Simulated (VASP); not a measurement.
Input of a VASP 6.6.1 run:

Contents of INCAR:

```
  PREC = Accurate
  ENCUT = 600
  EDIFF = 1E-6
  ISMEAR = 0
  SIGMA = 0.1
  LREAL = F
  LASPH = T
  NELM = 200
  ALGO = Normal
  ISIF = 2
  LWAVE = F
  LCHARG = F
  ISPIN = 2
  MAGMOM = 0 1
  LORBIT = 11
  LMAXMIX = 4
  GGA = PE
  NBANDS = 24
  GGA_COMPAT = F
```

The input KPOINTS:

```
Automatic mesh
0
Gamma
  6 6 6
```

The input POSCAR:

```
CuRu
1.0
    0.0000000000      2.4526804143      2.4526804143
    2.4526804143      0.0000000000      2.4526804143
    2.4526804143      2.4526804143      0.0000000000
Cu Ru
1 1
Direct
    0.5000000000      0.5000000000      0.5000000000
    0.0000000000      0.0000000000      0.0000000000
```

Potentials or basis: VASP PAW PBE potentials, release 64 (Cu, Ru_pv).

The run is started by

```console
$ cat potpaw_PBE.64/Cu/POTCAR potpaw_PBE.64/Ru_pv/POTCAR > POTCAR
$ mpirun -np 1 vasp_std > vasp.out
```

(1) What does it give for the net moment?

(2) Estimate the band gap on the k mesh.

Results:

(1) 1.02 μB per cell.

(2) zero (filled and empty bands overlap).

Caveat: an empty level that is flat over the whole mesh can mark a ghost state of the potentials, or a narrow d or f band.

Time and hardware: the PBE single point behind this (2 atoms in its input) needed 25 s of wall time on one MPI rank of Intel Xeon 8481C. The machine was shared, so the time is rough.
